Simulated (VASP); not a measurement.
# H4C (Fmm2) in VASP: single point with PBEsol

Aim: the single point of H4C with PBEsol.

Everything below comes from runs of VASP 6.6.1. Logs are shortened: lines on timing, memory, paths and dates and some standing lists are left out, and cuts for length are marked.

### 1 The cell of the first run

It takes space group Fmm2 (No. 42, orthorhombic). Conventional cell: a = 7.011 Å, b = 7.011 Å, c = 4.958 Å, α = 90.00°, β = 90.00°, γ = 90.00°. Within 1.3 Å of H (site symmetry m) lie 1 C at 0.95 Å. H (site symmetry m) has 1 C at 1.29 Å within 1.7 Å. C (site symmetry mm2) has 4 H at 0.95 to 1.29 Å within 1.3 Å.

### 2 Single point, PBEsol (atom 5 (C) moved by (-0.300, +0.000) A along x and z)

Input file INCAR:

```
ALGO = Normal
EDIFF = 1E-6
ENCUT = 600
GGA = PS
GGA_COMPAT = F
ISIF = 2
ISMEAR = 0
LASPH = T
LCHARG = F
LREAL = F
LWAVE = F
NBANDS = 12
NELM = 120
PREC = Accurate
SIGMA = 0.05
```

Input file KPOINTS:

```
k-points
0
Gamma
  6 6 6
```

Input file POSCAR:

```
H4C
1.0
   -2.4789246809      2.4789246809      2.4789246809
    2.4789246809     -2.4789246809      2.4789246809
    2.4789246809      2.4789246809     -2.4789246809
H C
4 1
Direct
    0.0000000000      0.0000000000      0.7463128700
    0.7463128700      0.0000000000      0.0000000000
    0.0000000000      0.7463128700      0.0000000000
    0.2536871300      0.2536871300      0.2536871300
    0.0000000000     -0.0605101079     -0.0605101079
```

Potentials or basis: VASP PAW PBE potentials, release 64 (H, C).

Launch:

```
cat potpaw_PBE.64/H/POTCAR potpaw_PBE.64/C/POTCAR > POTCAR
mpirun -np 1 vasp_std > vasp.out
```

OUTCAR:

```text
EDIFF = 1E-6
   ENCUT = 600
   GGA = PS
   ISIF = 2
   ISMEAR = 0
   LASPH = T
   LREAL = F
   NELM = 120
   PREC = Accurate

 ion  position               nearest neighbor table
   1  0.000  0.000  0.746-   5 0.95
   2  0.746  0.000  0.000-   5 1.29
   3  0.000  0.746  0.000-   5 0.95
   4  0.254  0.254  0.254-   5 1.29
   5  0.000  0.939  0.939-   1 0.95   3 0.95   2 1.29   4 1.29

  LATTYP: Found a body centered cubic cell.
 ALAT       =     4.9578493618

  Lattice vectors:

 A1 = (  -2.4789246809,   2.4789246809,   2.4789246809)
 A2 = (   2.4789246809,  -2.4789246809,   2.4789246809)
 A3 = (   2.4789246809,   2.4789246809,  -2.4789246809)

Analysis of symmetry for initial positions (statically):
=====================================================================
 Subroutine PRICEL returns:
 Original cell was already a primitive cell.

 Routine SETGRP: Setting up the symmetry group for a
 body centered cubic supercell.

 Subroutine GETGRP returns: Found  4 space group operations
 (whereof  4 operations were pure point group operations)
 out of a pool of 48 trial point group operations.

The static configuration has the point symmetry C_2v.

Analysis of symmetry for dynamics (positions and initial velocities):
=====================================================================
 Subroutine PRICEL returns:
 Original cell was already a primitive cell.

 Routine SETGRP: Setting up the symmetry group for a
 body centered cubic supercell.

 Subroutine GETGRP returns: Found  4 space group operations
 (whereof  4 operations were pure point group operations)
 out of a pool of 48 trial point group operations.

The dynamic configuration has the point symmetry C_2v.

 Subroutine INISYM returns: Found  4 space group operations
 (whereof  4 operations are pure point group operations),
 and found     1 'primitive' translations

----------------------------------------------------------------------------------------

                                     Primitive cell

  volume of cell :      60.9326

  direct lattice vectors                    reciprocal lattice vectors
    -2.478924681  2.478924681  2.478924681     0.000000000  0.201700360  0.201700360
     2.478924681 -2.478924681  2.478924681     0.201700360  0.000000000  0.201700360
     2.478924681  2.478924681 -2.478924681     0.201700360  0.201700360  0.000000000

  length of vectors
     4.293623495  4.293623495  4.293623495     0.285247384  0.285247384  0.285247384

  position of ions in fractional coordinates (direct lattice)
     0.000000000  0.000000000  0.746312870
     0.746312870  0.000000000  0.000000000
     0.000000000  0.746312870  0.000000000
     0.253687130  0.253687130  0.253687130
     0.000000000  0.939489892  0.939489892

  ion indices of the primitive-cell ions
   primitive index   ion index
                 1           1
                 2           2
                 3           3
                 4           4
                 5           5

----------------------------------------------------------------------------------------

 KPOINTS: k-points

Automatic generation of k-mesh.
 Grid dimensions read from file:
 generate k-points for:    6    6    6

 Generating k-lattice:

  Cartesian coordinates                     Fractional coordinates (reciprocal lattice)
     0.000000000  0.033616727  0.033616727     0.166666667  0.000000000  0.000000000
     0.033616727  0.000000000  0.033616727     0.000000000  0.166666667  0.000000000
     0.033616727  0.033616727  0.000000000     0.000000000  0.000000000  0.166666667

  Length of vectors
     0.047541231  0.047541231  0.047541231

  Shift w.r.t. Gamma in fractional coordinates (k-lattice)
     0.000000000  0.000000000  0.000000000

 Subroutine IBZKPT returns following result:
 ===========================================

 Found     46 irreducible k-points:

 Following reciprocal coordinates:
            Coordinates               Weight
  0.000000  0.000000  0.000000      1.000000
  0.166667  0.000000  0.000000      2.000000
  0.000000  0.166667  0.000000      8.000000
  0.000000  0.166667 -0.166667      2.000000
  0.333333  0.000000  0.000000      2.000000
  0.000000  0.333333  0.000000      8.000000
[... 16 lines left out ...]
  0.166667  0.166667  0.166667      4.000000
  0.166667  0.166667  0.500000      4.000000
 [... further k-points ...]
   k-points           NKPTS =     46   k-points in BZ     NKDIM =     46   number of bands    NBANDS=     12
   number of dos      NEDOS =    301   number of ions     NIONS =      5
   total plane-waves  NPLWV =  46656
   dimension x,y,z NGX =    36 NGY =   36 NGZ =   36
   dimension x,y,z NGXF=    72 NGYF=   72 NGZF=   72
   ions per type =               4   1
   NGX,Y,Z   is equivalent  to a cutoff of  13.94, 13.94, 13.94 a.u.
   NGXF,Y,Z  is equivalent  to a cutoff of  27.88, 27.88, 27.88 a.u.
 SYSTEM =  unknown system
   PREC   = accura    normal or accurate (medium, high low for compatibility)
   ISTART =      0    job   : 0-new  1-cont  2-samecut
   ICHARG =      2    charge: 1-file 2-atom 10-const
   ISPIN  =      1    spin polarized calculation?
   LNONCOLLINEAR =      F non collinear calculations
   LSORBIT =      F    spin-orbit coupling
   LASPH  =      T    aspherical Exc in radial PAW
   ENCUT  =  600.0 eV  44.10 Ry    6.64 a.u.   8.58  8.58  8.58*2*pi/ulx,y,z
   NELM   =    120;   NELMIN=  2; NELMDL= -5     # of ELM steps
   EDIFF  = 0.1E-05   stopping-criterion for ELM
   LREAL  =      F    real-space projection
   EDIFFG = 0.1E-04   stopping-criterion for IOM
   NSW    =      0    number of steps for IOM
   IBRION =     -1    ionic relax: 0-MD 1-quasi-New 2-CG
   NFREE  =      0    steps in history (QN), initial steepest desc. (CG)
   ISIF   =      2    stress and relaxation
   ISYM   =      2    0-nonsym 1-usesym 2-fastsym
   POTIM  = 0.5000    time-step for ionic-motion
   TEBEG  =    0.0;   TEEND  =   0.0 temperature during run
   PSTRESS=    0.0 pullay stress
   NELECT =       8.0000    total number of electrons
   NUPDOWN=      -1.0000    fix difference up-down
   EMIN   =  10.00;   EMAX   =-10.00  energy-range for DOS
   EFERMI =   0.00;   METHOD = LEGACY
   ISMEAR =     0;   SIGMA  =   0.05  broadening in eV -4-tet -1-fermi 0-gaus
   EFERMI_NEDOS =   21; number of points for ismear=-14 and -15
   IALGO  =     38    algorithm
   IMIX   =      4    mixing-type and parameters
     AMIX     =   0.40;   BMIX     =  1.00
     AMIX_MAG =   1.60;   BMIX_MAG =  1.00
  volume/ion in A,a.u.               =      12.19        82.24
  Fermi-wavevector in a.u.,A,eV,Ry     =   0.832060  1.572366  9.419646  0.692324
  Thomas-Fermi vector in A             =   1.945052
   LORBIT       =      0    0 simple, 1 ext, 2 COOP (PROOUT), +10 PAW based schemes
   GGA     = PS    functional components
   LHFCALC =     F    Hartree Fock is set to
   AEXX    =    0.0000 exact exchange contribution
   IVDW    =     0    specifies the selected vdW correction
   LEPSILON=     F    determine dielectric tensor
   LRPA    =     F    only Hartree local field effects (RPA)
 non-spin polarized calculation
 Gauss-broadening in eV      SIGMA  =   0.05
  energy-cutoff  :      600.00
  volume of cell :       60.93
 maximum number of plane-waves:      2093
 NGX is ok and might be reduce to    36
   NGX = 17   NGY = 17   NGZ = 17

 number of electron       7.9999999 magnetization

 Free energy of the ion-electron system (eV)
  ---------------------------------------------------
  ext. energy  EPLUGINS =         0.00000000
  ---------------------------------------------------
  free energy    TOTEN  =       -21.88130621 eV

  energy without entropy =      -21.88130621  energy(sigma->0) =      -21.88130621

 E-fermi :  -4.8942     XC(G=0):  -5.7489

 val. band max:       -5.1469997822   @ k =   0.0000   0.0000   0.0000
 cond. band min:       0.4654143966   @ k =   0.0000   0.0000   0.0000
 fundamental gap:      5.6124141788
 Fermi energy:        -4.8942036156

 k-point     1 :       0.0000    0.0000    0.0000
  band No.  band energies     occupation
      1     -15.2415      2.00000
      2      -9.0820      2.00000
      3      -6.4275      2.00000
      4      -5.1470      2.00000
      5       0.4654      0.00000
      6       3.4659      0.00000
      7       5.1754      0.00000
      8       7.0185      0.00000
      9       9.1329      0.00000
     10       9.5560      0.00000
     11      10.0595      0.00000
     12      10.1823      0.00000

 k-point     2 :       0.1667    0.0000    0.0000
  band No.  band energies     occupation
      1     -15.1924      2.00000
      2      -9.0845      2.00000
      3      -6.5058      2.00000
      4      -5.5004      2.00000
      5       1.0845      0.00000
      6       3.9106      0.00000
      7       5.2494      0.00000
      8       6.4067      0.00000
      9       7.4344      0.00000
     10       8.8420      0.00000
     11      11.3142      0.00000
     12      11.7722      0.00000

 k-point     3 :       0.0000    0.1667    0.0000
  band No.  band energies     occupation
      1     -15.1912      2.00000
      2      -9.1331      2.00000
      3      -6.5554      2.00000
      4      -5.2837      2.00000
      5       0.9413      0.00000
      6       3.4869      0.00000
      7       5.1341      0.00000
      8       6.6619      0.00000
      9       8.2177      0.00000
     10       8.7785      0.00000
     11      11.0485      0.00000
     12      11.2827      0.00000
[... 286 lines left out ...]
 k-point    23 :       0.1667    0.1667    0.1667
  band No.  band energies     occupation
      1     -15.0528      2.00000
      2      -9.1943      2.00000
      3      -6.8716      2.00000
      4      -5.8422      2.00000
      5       2.6592      0.00000
      6       3.7851      0.00000
      7       4.5773      0.00000
      8       6.4635      0.00000
      9       8.0305      0.00000
     10       8.8718      0.00000
     11      10.0716      0.00000
     12      12.0435      0.00000

 k-point    24 :       0.1667    0.1667    0.5000
  band No.  band energies     occupation
      1     -15.0491      2.00000
      2      -9.3729      2.00000
      3      -6.7869      2.00000
      4      -5.4604      2.00000
      5       2.3043      0.00000
      6       2.9297      0.00000
      7       3.9208      0.00000
      8       7.4063      0.00000
      9       8.5994      0.00000
     10       9.9800      0.00000
     11      10.4778      0.00000
     12      12.0249      0.00000

 [... further k-points ...]

------------------------ aborting loop because EDIFF is reached ----------------------------------------

  FORCE on cell =-STRESS in cart. coord.  units (eV):
  Direction    XX          YY          ZZ          XY          YZ          ZX
  --------------------------------------------------------------------------------------
  -------------------------------------------------------------------------------------
  Total       -2.5772068      4.0282062      4.0282062      0.0000000     -7.1653288      0.0000000
  in kB      -67.7656909    105.9186130    105.9186130      0.0000000   -188.4068645      0.0000000
  external PRESSURE =      48.0238451 kB  Pullay stress =       0.0000000 kB

 VOLUME and BASIS-vectors are now :
 -----------------------------------------------------------------------------
  energy-cutoff  :      600.00
  volume of cell :       60.93
      direct lattice vectors                 reciprocal lattice vectors
    -2.478924681  2.478924681  2.478924681     0.000000000  0.201700360  0.201700360
     2.478924681 -2.478924681  2.478924681     0.201700360  0.000000000  0.201700360
     2.478924681  2.478924681 -2.478924681     0.201700360  0.201700360  0.000000000

 POSITION                                       TOTAL-FORCE (eV/Angst)
 -----------------------------------------------------------------------------------
      1.85005      1.85005     -1.85005        -3.626128     -4.481299      4.481299
     -1.85005      1.85005      1.85005        -2.635397      1.216495      1.216495
      1.85005     -1.85005      1.85005        -3.626128      4.481299     -4.481299
      0.62887      0.62887      0.62887        -2.635397     -1.216495     -1.216495
      4.65785      0.00000      0.00000        12.523050      0.000000      0.000000
 -----------------------------------------------------------------------------------
    total drift:                               -0.000241     -0.000000     -0.000000

  FREE ENERGIE OF THE ION-ELECTRON SYSTEM (eV)
  ---------------------------------------------------
  free  energy   TOTEN  =       -21.8813062114 eV

  energy  without entropy=      -21.8813062114  energy(sigma->0) =      -21.88130621
```

Run time: 39 s. Hardware: 1 thread of AMD EPYC 7R43 (Zen 3), shared host; peak memory 0.17 GiB.

What came out:

| Property | Result |
| --- | --- |
| Free energy | -21.8813 eV |
| Pressure | 4.8 GPa |
| Largest force | 12.523 eV/Å |
| Band gap on the k mesh | 5.61 eV |

Forces in eV/Å, atoms in the order of the input:
```
H   -3.626 -4.481  4.481
H   -2.635  1.216  1.216
H   -3.626  4.481 -4.481
H   -2.635 -1.216 -1.216
C   12.523  0.000  0.000
```

Caveat: the cell differs from its parent crystal (atom 5 (C) moved by (-0.300, +0.000) A along x and z); the cell stands under pressure; this functional lacks dispersion, which holds the molecules together, so the pressure and a relaxed volume are unreliable; the PAW data sets were made with another functional, which shifts forces and pressure a little. A k mesh can miss the band edges.
